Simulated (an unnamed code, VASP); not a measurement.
**Two plane-wave programs on SnF4**

INCAR

```
PREC     = Accurate       # precision mode
ENCUT    = 1350           # plane-wave cutoff, eV
EDIFF    = 1E-6           # SCF threshold, eV
ISMEAR   = 0              # smearing method
SIGMA    = 0.05           # smearing width, eV
LREAL    = False          # projectors in reciprocal space
LASPH    = True           # aspherical terms in the spheres
NELM     = 120            # most SCF steps
ALGO     = Normal         # electronic algorithm
ISIF     = 2              # what is computed and relaxed
LWAVE    = False          # write WAVECAR
LCHARG   = False          # write CHGCAR
NBANDS   = 29             # bands
GGA_COMPAT= False
```

File KPOINTS:

```
regular mesh
0
Gamma
  8 8 8
```

File POSCAR:

```
SnF4
1.0
   -1.9338750000      2.0250000000      3.9650000000
    1.9338750000     -2.0250000000      3.9650000000
    1.9338750000      2.0250000000     -3.9650000000
Sn F
1 4
Direct
    0.0000000000      0.0000000000      0.0000000000
    0.2370000000      0.2370000000      0.0000000000
    0.7630000000      0.7630000000      0.0000000000
    0.5000000000      0.0000000000      0.5000000000
    0.0000000000      0.5000000000      0.5000000000
```

Input for the unnamed code:

```yaml
crystal:
  lattice:
    - [-1.933875, 2.025, 3.965]
    - [1.933875, -2.025, 3.965]
    - [1.933875, 2.025, -3.965]
  atoms:
    - { symbol: Sn, position: [0.0, 0.0, 0.0] }
    - { symbol: F, position: [0.237, 0.237, 0.0] }
    - { symbol: F, position: [0.763, 0.763, 0.0] }
    - { symbol: F, position: [0.5, 0.0, 0.5] }
    - { symbol: F, position: [0.0, 0.5, 0.5] }
basis:
  ecutwfc: 420
kpoints:
  mp_grid: { grid: [8, 8, 8] }
hamiltonian:
  xc: lda
scf:
  occupations: { method: gaussian, width: 0.05 }
output:
  forces: true
  stress: true
  eigenvalues: true
```

Change from the starting cell: strain -0.0450 x Voigt [1, 0, 0, 0, 0, 0], atoms carried along.

Alike in both runs: task single point; functional LDA; k mesh 8 × 8 × 8; occupations gaussian, width 0.05 eV; no spin polarisation.

|  | VASP | unnamed code |
| --- | --- | --- |
| version | VASP 6.6.1 | unnamed code |
| potentials or method | VASP PAW LDA potentials, release 64 (Sn_d, F_h) | scalar-relativistic, plane waves, PAW |
| plane-wave cutoff (eV) | 1350 | 420 |
| valence electrons in the cell | 42 | 42 |

|  | VASP | unnamed code | unnamed code less VASP |
| --- | --- | --- | --- |
| gap on the k mesh at the Fermi level (eV) | 3.46 | 3.44 | -0.022 |
| least direct gap on the mesh (eV) | 3.71 | 3.69 | -0.024 |
| pressure (GPa) | 6.1 | 5.5 | -0.61 |
| traceless stress, the component that is largest in VASP (GPa) | 11.16 | 11.18 | +0.019 |
| rms of the force components (eV/Å) | 0.134 | 0.075 | -0.0588 |

LDA's correlation is that of Perdew and Zunger in VASP and of Perdew and Wang (1992) in the unnamed code. Atom by atom the forces differ by 0.059 eV/Å (rms over components).
